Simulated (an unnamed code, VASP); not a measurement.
Two plane-wave programs on MgTe

Contents of POSCAR:

```
MgTe
1.0
    4.6234120047      0.0000000000      0.0000000000
   -2.3117060024      4.0039922483      0.0000000000
    0.0000000000      0.0000000000      7.3935669438
Mg Te
2 2
Direct
    0.3333333333      0.6666666667     -0.0023919656
    0.6666666667      0.3333333333      0.4976080344
    0.3333333333      0.6666666667      0.3773919656
    0.6666666667      0.3333333333      0.8773919656
```

Contents of INCAR.step1:

```
SYSTEM = MgTe
ALGO = Normal
EDIFF = 1E-5
ENCUT = 520
GGA = PE
GGA_COMPAT = .FALSE.
ISIF = 2
ISMEAR = 0
LASPH = .TRUE.
LCHARG = .FALSE.
LREAL = .FALSE.
LWAVE = .TRUE.
NBANDS = 16
NELM = 120
PREC = Accurate
SIGMA = 0.01
```

File INCAR.step2:

```
SYSTEM = MgTe
ALGO = Normal
EDIFF = 1E-6
ENCUT = 520
GGA = PE
GGA_COMPAT = .FALSE.
HFSCREEN = 0.2079
ISIF = 2
ISMEAR = 0
ISTART = 1
LASPH = .TRUE.
LCHARG = .FALSE.
LHFCALC = .TRUE.
LREAL = .FALSE.
LWAVE = .FALSE.
NBANDS = 16
NELM = 120
PREC = Accurate
PRECFOCK = Normal
SIGMA = 0.01
```

The input KPOINTS:

```
k-points
0
G
  6 6 2
  0 0 0
```

Input for the unnamed code:

```yaml
crystal:
  lattice:
    - [4.6234120047, 0.0, 0.0]
    - [-2.3117060024, 4.0039922483, 0.0]
    - [0.0, 0.0, 7.3935669438]
  atoms:
    - { symbol: Mg, position: [0.3333333333, 0.6666666667, -0.0023919656] }
    - { symbol: Mg, position: [0.6666666667, 0.3333333333, 0.4976080344] }
    - { symbol: Te, position: [0.3333333333, 0.6666666667, 0.3773919656] }
    - { symbol: Te, position: [0.6666666667, 0.3333333333, 0.8773919656] }
kpoints:
  mp_grid: { grid: [6, 6, 2] }
  band_path:
    path:
      - [0.0, 0.0, 0.0]
      - [0.5, 0.0, 0.0]
      - [0.3333333333, 0.3333333333, 0.0]
      - [0.0, 0.0, 0.5]
      - [0.5, 0.0, 0.5]
      - [0.3333333333, 0.3333333333, 0.5]
    npoints: 1
hamiltonian:
  xc: hse06
scf:
  occupations: { method: fixed }
  n_extra_bands: 5
output:
  forces: true
  stress: true
  eigenvalues: true
```

Change from the starting cell: epitaxial_xy strain +1.0%.

Alike in both runs: task single point; functional HSE06; k mesh 6 × 6 × 2; no spin polarisation.

```csv
,VASP,unnamed code
version,VASP 6.6.1,unnamed code
potentials or method,"VASP PAW PBE potentials, release 64 (Mg, Te)","plane waves, PAW"
plane-wave cutoff (eV),520,420
occupations,"gaussian, width 0.01 eV",fixed
valence electrons in the cell,16,52
```

VASP gave:

* gap on the k mesh at the Fermi level (eV): 3.09
* pressure (GPa): -0.7
* traceless stress, the component that is largest in VASP (GPa): 0.41

Task: Which values does the unnamed code return?

Result: gap on the k mesh at the Fermi level (eV): 3.20; pressure (GPa): -0.5; traceless stress, the component that is largest in VASP (GPa): 0.41.

VASP's potentials hold 16 valence electrons a cell and the unnamed code's 52, so a difference there can come from the potentials and not from the codes. The unnamed code's warnings: stress exchange threshold loose, stress scf threshold loose.

The k mesh is coarse, so the values compare programs but aren't converged. Spin-orbit coupling is off throughout.

Cost of the runs:

- unnamed code: 106 s of wall time on 4 threads of an Intel Xeon at 2.7 GHz, started by `dft run input.yaml --threads 4 --pin off --max-ram 4608MiB --backend cpu --events-out ev --progress --plain --runs-dir out`.

Each time is that of a single run on a host shared with other jobs, which can slow it. A time includes anything else that the run computed. The unnamed code was a development build.
